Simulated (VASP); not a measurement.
# ScCdC4N4: single point with PBE

ScCdC4N4:

```
CELL_PARAMETERS angstrom
8.00663 0.00000 0.00000
0.00000 8.00663 0.00000
0.00000 0.00000 3.65402
ATOMIC_POSITIONS crystal
Sc 0.50000 0.50000 0.00000
Cd 0.00000 0.00000 0.00000
C 0.20456 0.79544 0.00000
C 0.79544 0.20456 0.00000
C 0.20456 0.20456 0.00000
C 0.79544 0.79544 0.00000
N 0.30785 0.69215 0.00000
N 0.69215 0.30785 0.00000
N 0.30785 0.30785 0.00000
N 0.69215 0.69215 0.00000
```

```yaml
Program: VASP 6.6.1
Task: single point
Functional: PBE
Potentials_or_basis: VASP PAW PBE potentials, release 64 (Sc_sv, Cd, C, N)
Cutoff: 520 eV
k_mesh: 2 × 2 × 6
Occupations: gaussian, width 0.1 eV
Spin: collinear spin, ferromagnetic start
Starting_moments: "[0.0, 0.0, 1.0, 1.0, 1.0, 1.0, 1.0, 1.0, 1.0, 1.0] μB"
```

```yaml
Pressure: 0.5 GPa
Largest_force: 0.475 eV/Å
Net_moment: 0.37 μB per cell
Site_moments: Sc +0.20; Cd +0.00; C +0.00; N -0.00 μB
Valence_electrons_inside_the_program's_atomic_spheres: Sc 9.31; Cd 10.26; C 2.55; N 3.91
```

Forces on the atoms (eV/Å):
```
Sc   0.000  0.000  0.000
Cd   0.000  0.000  0.000
C   -0.303  0.303  0.000
C    0.303 -0.303  0.000
C   -0.303 -0.303  0.000
C    0.303  0.303  0.000
N    0.336 -0.336  0.000
N   -0.336  0.336  0.000
N    0.336  0.336  0.000
N   -0.336 -0.336  0.000
```

Stress tensor (GPa, compression positive):
```
0.63 0.00 0.00
0.00 0.63 0.00
0.00 0.00 0.22
```

Levels at points of the mesh, in eV from the Fermi level:
Spin up:
```tsv
k point	band 26	band 27	band 28	band 29	band 30	band 31	band 32	band 33	band 34	band 35
(0.00, 0.00, 0.00)	-4.39	-4.27	-4.24	-2.69	-1.00	0.58	1.43	1.43	2.12	3.17
(0.50, 0.00, 0.00)	-4.38	-4.29	-4.24	-2.56	-0.99	0.83	1.33	1.44	2.22	2.65
(0.50, 0.50, 0.00)	-4.32	-4.27	-4.27	-2.75	-0.98	1.06	1.43	1.43	2.19	3.09
(0.00, 0.00, 0.50)	-4.45	-4.45	-4.18	-2.45	-0.28	0.44	0.44	0.80	2.25	2.40
(0.50, 0.00, 0.50)	-4.63	-4.45	-4.18	-2.30	-0.43	0.51	0.99	1.23	1.36	2.26
(0.50, 0.50, 0.50)	-4.42	-4.09	-4.09	-2.47	0.12	0.45	0.45	1.18	1.38	2.27
```
Spin down:
```tsv
k point	band 27	band 28	band 29	band 30	band 31	band 32
(0.00, 0.00, 0.00)	-4.27	-4.24	-2.68	-0.27	0.63	1.52
(0.50, 0.00, 0.00)	-4.29	-4.24	-2.55	-0.26	0.88	1.42
(0.50, 0.50, 0.00)	-4.27	-4.27	-2.74	-0.26	1.12	1.52
(0.00, 0.00, 0.50)	-4.45	-4.18	-2.44	-0.20	0.57	0.57
(0.50, 0.00, 0.50)	-4.46	-4.17	-2.29	-0.36	0.65	1.05
(0.50, 0.50, 0.50)	-4.09	-4.09	-2.46	0.15	0.58	0.58
```

Wall time 3 min on 1 thread of Intel(R) Xeon(R) 6975P-C (Granite Rapids), with other jobs on the host, peak memory 0.48 GiB.

Caveat: the k points lie up to 0.39 Å⁻¹ apart.
